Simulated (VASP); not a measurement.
# SrFeSi2O6 (R-3) in VASP: notebook

SrFeSi2O6 is run at these levels: r2SCAN; tasks: single point.

All numbers are computed with VASP 6.6.1; they aren't measurements. Logs are shortened: lines on timing, memory, paths and dates and some standing lists are left out, and cuts for length are marked.

## 1. The cell of the first run

Symmetry: R-3, No. 148, trigonal system. The conventional cell has a = 4.936 Å, b = 4.936 Å, c = 16.750 Å, α = 90.00°, β = 90.00°, γ = 120.00°. Within 3.4 Å of Sr (site symmetry -3) lie 12 O at 2.60 to 3.16 Å and 6 Si at 3.09 Å. Within 1.8 Å of O (site symmetry 1) lie 1 Si at 1.33 Å. Si (site symmetry 3) has 3 O at 1.33 Å within 1.8 Å. Fe (site symmetry -3) has 6 O at 2.10 Å within 2.8 Å.

## 2. Single point, r2SCAN

Input file POSCAR:

```
SrFeSi2O6
1.0
    2.4678988900      4.2745245500      0.0000000000
   -2.4678988900      4.2745245500      0.0000000000
   -2.4678988900      1.4248378900      5.5834449000
Sr O Si Fe
1 6 2 1
Direct
    0.0000000000      0.0000000000      0.0000000000
    0.4600000000      0.2130000000      0.7380000000
    0.3270000000      0.7220000000      0.7380000000
    0.9510000000      0.5890000000      0.7380000000
    0.5400000000      0.7870000000      0.2620000000
    0.6730000000      0.2780000000      0.2620000000
    0.0490000000      0.4110000000      0.2620000000
    0.2620000000      0.4760000000      0.7860000000
    0.7380000000      0.5240000000      0.2140000000
    0.5000000000      0.0000000000      0.5000000000
```

Input file INCAR.step1:

```
PREC     = Accurate       # precision mode
ENCUT    = 520            # plane-wave cutoff, eV
ISMEAR   = -1             # smearing method
SIGMA    = 0.1            # smearing width, eV
LREAL    = F              # projectors in reciprocal space
LASPH    = T              # aspherical terms in the spheres
NELM     = 100            # most SCF steps
NBANDS   = 42             # bands
GGA      = PE             # functional
ALGO     = Normal         # electronic algorithm
EDIFF    = 1E-4           # SCF threshold, eV
LWAVE    = T              # write WAVECAR
LCHARG   = F              # write CHGCAR
```

Input file INCAR.step2:

```
PREC     = Accurate       # precision mode
ENCUT    = 520            # plane-wave cutoff, eV
EDIFF    = 1E-7           # SCF threshold, eV
ISMEAR   = -1             # smearing method
SIGMA    = 0.1            # smearing width, eV
LREAL    = F              # projectors in reciprocal space
LASPH    = T              # aspherical terms in the spheres
NELM     = 100            # most SCF steps
ALGO     = Normal         # electronic algorithm
ISIF     = 2              # what is computed and relaxed
LWAVE    = F              # write WAVECAR
LCHARG   = F              # write CHGCAR
METAGGA  = R2SCAN         # meta-GGA
LMIXTAU  = T            
NBANDS   = 42             # bands
ISTART   = 1
```

Input file KPOINTS:

```
regular mesh
0
Gamma
  5 5 5
```

Potentials or basis: VASP PAW PBE potentials, release 64 (Sr_sv, O, Si, Fe).

Launch:

```sh
cat potpaw_PBE.64/Sr_sv/POTCAR potpaw_PBE.64/O/POTCAR potpaw_PBE.64/Si/POTCAR potpaw_PBE.64/Fe/POTCAR > POTCAR
cp INCAR.step1 INCAR
mpirun -np 1 vasp_std > vasp.out
cp INCAR.step2 INCAR
mpirun -np 1 vasp_std > vasp.out
```

OUTCAR:

```text
PREC = Accurate
   ENCUT = 520
   EDIFF = 1E-7
   ISMEAR = -1
   LREAL = F
   LASPH = T
   NELM = 100
   ISIF = 2
   METAGGA = R2SCAN
   ISTART = 1

 ion  position               nearest neighbor table
   1  0.000  0.000  0.000-   5 2.60   2 2.60   6 2.60   3 2.60   7 2.60   4 2.60   9 3.09   8 3.09
                             9 3.09   8 3.09   8 3.09   9 3.09   4 3.16   7 3.16   6 3.16   3 3.16
   2  0.460  0.213  0.738-   8 1.33  10 2.10   1 2.60   1 3.16
   3  0.327  0.722  0.738-   8 1.33  10 2.10   1 2.60   1 3.16
   4  0.951  0.589  0.738-   8 1.33  10 2.10   1 2.60   1 3.16
   5  0.540  0.787  0.262-   9 1.33  10 2.10   1 2.60   1 3.16
   6  0.673  0.278  0.262-   9 1.33  10 2.10   1 2.60   1 3.16
   7  0.049  0.411  0.262-   9 1.33  10 2.10   1 2.60   1 3.16
   8  0.262  0.476  0.786-   4 1.33   3 1.33   2 1.33   1 3.09   1 3.09   1 3.09
   9  0.738  0.524  0.214-   7 1.33   6 1.33   5 1.33   1 3.09   1 3.09   1 3.09
  10  0.500  0.000  0.500-   2 2.10   5 2.10   4 2.10   7 2.10   6 2.10   3 2.10   1 3.99   1 3.99
                             1 3.99   1 3.99   1 3.99   1 3.99

  LATTYP: Found a trigonal (rhomboedric) cell.
 ALAT       =     6.2686158676
 COS(alpha) =     0.6900144814

  Lattice vectors:

 A1 = (   2.4678988900,   1.4248378900,   5.5834449000)
 A2 = (  -2.4678988900,   1.4248378900,   5.5834449000)
 A3 = (  -0.0000000000,  -2.8496866600,   5.5834449000)

Analysis of symmetry for initial positions (statically):
=====================================================================
 Subroutine PRICEL returns:
 Original cell was already a primitive cell.

 Routine SETGRP: Setting up the symmetry group for a
 trigonal (rhombohedral) supercell.

 Subroutine GETGRP returns: Found  6 space group operations
 (whereof  6 operations were pure point group operations)
 out of a pool of 12 trial point group operations.

The static configuration has the point symmetry S_6 .

Analysis of symmetry for dynamics (positions and initial velocities):
=====================================================================
 Subroutine PRICEL returns:
 Original cell was already a primitive cell.

 Routine SETGRP: Setting up the symmetry group for a
 trigonal (rhombohedral) supercell.

 Subroutine GETGRP returns: Found  6 space group operations
 (whereof  6 operations were pure point group operations)
 out of a pool of 12 trial point group operations.

The dynamic configuration has the point symmetry S_6 .

[... 119 lines left out ...]
   ISYM   =      2    0-nonsym 1-usesym 2-fastsym
   POTIM  = 0.5000    time-step for ionic-motion
   TEBEG  =    0.0;   TEEND  =   0.0 temperature during run
   PSTRESS=    0.0 pullay stress
   NELECT =      62.0000    total number of electrons
   NUPDOWN=      -1.0000    fix difference up-down
   EMIN   =  10.00;   EMAX   =-10.00  energy-range for DOS
   EFERMI =   0.00;   METHOD = LEGACY
   ISMEAR =    -1;   SIGMA  =   0.10  broadening in eV -4-tet -1-fermi 0-gaus
   EFERMI_NEDOS =   21; number of points for ismear=-14 and -15
   IALGO  =     38    algorithm
   IMIX   =      4    mixing-type and parameters
     AMIX     =   0.40;   BMIX     =  1.00
     AMIX_MAG =   1.60;   BMIX_MAG =  1.00
  volume/ion in A,a.u.               =      11.78        79.50
  Fermi-wavevector in a.u.,A,eV,Ry     =   1.321771  2.497785 23.770451  1.747079
  Thomas-Fermi vector in A             =   2.451501
   LORBIT       =      0    0 simple, 1 ext, 2 COOP (PROOUT), +10 PAW based schemes
   METAGGA = R2SCAN    functional components
   LHFCALC =     F    Hartree Fock is set to
   AEXX    =    0.0000 exact exchange contribution
   IVDW    =     0    specifies the selected vdW correction
   LEPSILON=     F    determine dielectric tensor
   LRPA    =     F    only Hartree local field effects (RPA)
 non-spin polarized calculation
  energy-cutoff  :      520.00
  volume of cell :      117.80
 maximum number of plane-waves:      3201
 NGX is ok and might be reduce to    40
   NGX = 19   NGY = 19   NGZ = 23

 number of electron      62.0000005 magnetization

 Free energy of the ion-electron system (eV)
  ---------------------------------------------------
  ext. energy  EPLUGINS =         0.00000000
  ---------------------------------------------------
  free energy    TOTEN  =       -90.59370388 eV

  energy without entropy =      -90.59312611  energy(sigma->0) =      -90.59341500

 E-fermi :   5.4543     XC(G=0): -10.8543

 val. band max:        4.5557557972   @ k =   0.4000   0.0000   0.2000
 cond. band min:       6.2208707367   @ k =   0.0000   0.4000   0.0000
 fundamental gap:      1.6651149395
 Fermi energy:         5.4543021035

 k-point     1 :       0.0000    0.0000    0.0000
  band No.  band energies     occupation
      1     -31.7764      2.00000
      2     -18.8646      2.00000
      3     -18.5873      2.00000
      4     -16.5590      2.00000
      5     -16.5590      2.00000
      6     -16.4747      2.00000
[... 1024 lines left out ...]
     41      12.5630      0.00000
     42      13.0320      0.00000

------------------------ aborting loop because EDIFF is reached ----------------------------------------

  FORCE on cell =-STRESS in cart. coord.  units (eV):
  Direction    XX          YY          ZZ          XY          YZ          ZX
  --------------------------------------------------------------------------------------
  -------------------------------------------------------------------------------------
  Total       85.6365561     85.6364873     -5.7762696      0.0000471      0.0000038      0.0000000
  in kB     1164.7222370   1164.7213022    -78.5616555      0.0006409      0.0000510      0.0000000
  external PRESSURE =     750.2939612 kB  Pullay stress =       0.0000000 kB

 VOLUME and BASIS-vectors are now :
 -----------------------------------------------------------------------------
  energy-cutoff  :      520.00
  volume of cell :      117.80
      direct lattice vectors                 reciprocal lattice vectors
     2.467898890  4.274524550  0.000000000     0.202601493  0.116972074  0.059700376
    -2.467898890  4.274524550  0.000000000    -0.202601493  0.116972074 -0.119400523
    -2.467898890  1.424837890  5.583444900     0.000000000  0.000000000  0.179100899

 POSITION                                       TOTAL-FORCE (eV/Angst)
 -----------------------------------------------------------------------------------
      0.00000      0.00000      0.00000         0.000000     -0.000000      0.000000
     -1.21174      3.92829      4.12058        20.995715     -5.738029     -2.696119
     -2.79613      5.53551      4.12058        -5.528575     21.051832     -2.696119
     -0.92793      7.63430      4.12058       -15.467140    -15.313798     -2.696119
     -1.25616      6.04560      1.46286       -20.995715      5.738029      2.696119
      0.32823      4.43838      1.46286         5.528575    -21.051832      2.696119
     -1.53997      2.33959      1.46286        15.467140     15.313798      2.696119
     -2.46790      4.27452      4.38859         0.000000     -0.000004      6.473651
     -0.00000      5.69937      1.19486         0.000000      0.000004     -6.473651
      0.00000      2.84968      2.79172         0.000000     -0.000000      0.000000
 -----------------------------------------------------------------------------------
    total drift:                               -0.000000      0.000000     -0.000000

  FREE ENERGIE OF THE ION-ELECTRON SYSTEM (eV)
  ---------------------------------------------------
  free  energy   TOTEN  =       -90.5937038765 eV

  energy  without entropy=      -90.5931261139  energy(sigma->0) =      -90.59341500
```

OUTCAR.step1:

```text
PREC = Accurate
   ENCUT = 520
   ISMEAR = -1
   LREAL = F
   LASPH = T
[... 1285 lines left out ...]
     -1.53997      2.33959      1.46286        15.987303     15.804562      3.046852
     -2.46790      4.27452      4.38859        -0.000000     -0.000005      7.437323
     -0.00000      5.69937      1.19486        -0.000000      0.000005     -7.437323
      0.00000      2.84968      2.79172        -0.000000      0.000000      0.000000
 -----------------------------------------------------------------------------------
    total drift:                               -0.000000      0.000000     -0.000000

  FREE ENERGIE OF THE ION-ELECTRON SYSTEM (eV)
  ---------------------------------------------------
  free  energy   TOTEN  =       -54.8850519694 eV

  energy  without entropy=      -54.8329283136  energy(sigma->0) =      -54.85899014
```

It took 5.1 min on 1 thread of Intel Xeon 6975P-C (Granite Rapids), shared host; peak memory 0.36 GiB.

Results:

```
Free energy            : -90.5937 eV
Pressure               : 75.0 GPa
Largest force          : 21.932 eV/Å
Band gap on the k mesh : 1.67 eV (least direct gap 1.67 eV)
```

Forces in eV/Å, atoms in the order of the input:
```
Sr    0.000   0.000   0.000
O    20.996  -5.738  -2.696
O    -5.529  21.052  -2.696
O   -15.467 -15.314  -2.696
O   -20.996   5.738   2.696
O     5.529 -21.052   2.696
O    15.467  15.314   2.696
Si    0.000   0.000   6.474
Si    0.000   0.000  -6.474
Fe    0.000   0.000   0.000
```

Caveat: the stress differs along the axes, from -8 to 116 GPa; the PAW data sets were made with another functional, which shifts forces and pressure a little; the run has no spin polarisation.

## 3. Single point, r2SCAN

POSCAR is that of step 2.

Input file INCAR.step1:

```
  ALGO = Normal
  EDIFF = 1E-4
  ENCUT = 520
  GGA = PE
  ISMEAR = -5
  LASPH = T
  LCHARG = F
  LREAL = F
  LWAVE = T
  NBANDS = 42
  NELM = 100
  PREC = Accurate
  SIGMA = 0.1
```

Input file INCAR.step2:

```
  ALGO = Normal
  EDIFF = 1E-6
  ENCUT = 520
  ISIF = 2
  ISMEAR = -5
  ISTART = 1
  LASPH = T
  LCHARG = T
  LELF = T
  LMIXTAU = T
  LREAL = F
  LVHAR = T
  LWAVE = F
  METAGGA = R2SCAN
  NBANDS = 42
  NELM = 100
  PREC = Accurate
  SIGMA = 0.1
```

Input file KPOINTS:

```
k-points
0
Gamma
  5 5 5
```

Potentials or basis: VASP PAW PBE potentials, release 64 (Sr_sv, O, Si, Fe).

Launch:

```sh
cat potpaw_PBE.64/Sr_sv/POTCAR potpaw_PBE.64/O/POTCAR potpaw_PBE.64/Si/POTCAR potpaw_PBE.64/Fe/POTCAR > POTCAR
cp INCAR.step1 INCAR
mpirun -np 1 vasp_std > vasp.out
cp INCAR.step2 INCAR
mpirun -np 1 vasp_std > vasp.out
```

OUTCAR:

```text
EDIFF = 1E-6
   ENCUT = 520
   ISIF = 2
   ISMEAR = -5
   ISTART = 1
   LASPH = T
   LREAL = F
   METAGGA = R2SCAN
   NELM = 100
   PREC = Accurate

 ion  position               nearest neighbor table
   1  0.000  0.000  0.000-   5 2.60   2 2.60   6 2.60   3 2.60   7 2.60   4 2.60   9 3.09   8 3.09
                             9 3.09   8 3.09   8 3.09   9 3.09   4 3.16   7 3.16   6 3.16   3 3.16
   2  0.460  0.213  0.738-   8 1.33  10 2.10   1 2.60   1 3.16
   3  0.327  0.722  0.738-   8 1.33  10 2.10   1 2.60   1 3.16
[... 1259 lines left out ...]
  in kB     1164.8539852   1164.8530502    -78.4246854      0.0006419      0.0000509      0.0000000
  external PRESSURE =     750.4274500 kB  Pullay stress =       0.0000000 kB

 VOLUME and BASIS-vectors are now :
 -----------------------------------------------------------------------------
  energy-cutoff  :      520.00
  volume of cell :      117.80
      direct lattice vectors                 reciprocal lattice vectors
     2.467898890  4.274524550  0.000000000     0.202601493  0.116972074  0.059700376
    -2.467898890  4.274524550  0.000000000    -0.202601493  0.116972074 -0.119400523
    -2.467898890  1.424837890  5.583444900     0.000000000  0.000000000  0.179100899

 POSITION                                       TOTAL-FORCE (eV/Angst)
 -----------------------------------------------------------------------------------
      0.00000      0.00000      0.00000         0.000000     -0.000000      0.000000
     -1.21174      3.92829      4.12058        20.995330     -5.738021     -2.695939
     -2.79613      5.53551      4.12058        -5.528389     21.051495     -2.695939
     -0.92793      7.63430      4.12058       -15.466941    -15.313469     -2.695939
     -1.25616      6.04560      1.46286       -20.995330      5.738021      2.695939
      0.32823      4.43838      1.46286         5.528389    -21.051495      2.695939
     -1.53997      2.33959      1.46286        15.466941     15.313469      2.695939
     -2.46790      4.27452      4.38859         0.000000     -0.000004      6.473285
     -0.00000      5.69937      1.19486         0.000000      0.000004     -6.473285
      0.00000      2.84968      2.79172         0.000000     -0.000000      0.000000
 -----------------------------------------------------------------------------------
    total drift:                               -0.000000      0.000000     -0.000000

  FREE ENERGIE OF THE ION-ELECTRON SYSTEM (eV)
  ---------------------------------------------------
  free  energy   TOTEN  =       -90.5936465967 eV

  energy  without entropy=      -90.5936465967  energy(sigma->0) =      -90.59364660
```

It took 4.2 min on 1 thread of Intel Xeon 6975P-C (Granite Rapids), shared host; peak memory 0.36 GiB.

Results:

```
Free energy            : -90.5936 eV
Pressure               : 75.0 GPa
Largest force          : 21.932 eV/Å
Band gap on the k mesh : 1.67 eV (least direct gap 1.67 eV)
```

Forces in eV/Å, atoms in the order of the input:
```
Sr    0.000   0.000   0.000
O    20.995  -5.738  -2.696
O    -5.528  21.051  -2.696
O   -15.467 -15.313  -2.696
O   -20.995   5.738   2.696
O     5.528 -21.051   2.696
O    15.467  15.313   2.696
Si    0.000   0.000   6.473
Si    0.000   0.000  -6.473
Fe    0.000   0.000   0.000
```

Levels at points of the mesh, in eV from the valence-band top:
| k point | band 29 | band 30 | band 31 | band 32 | band 33 | band 34 |
| --- | --- | --- | --- | --- | --- | --- |
| (0.00, 0.00, 0.00) | -0.36 | -0.16 | -0.16 | 1.96 | 2.22 | 2.22 |

Caveat: the stress differs along the axes, from -8 to 116 GPa; the PAW data sets were made with another functional, which shifts forces and pressure a little; the run has no spin polarisation.
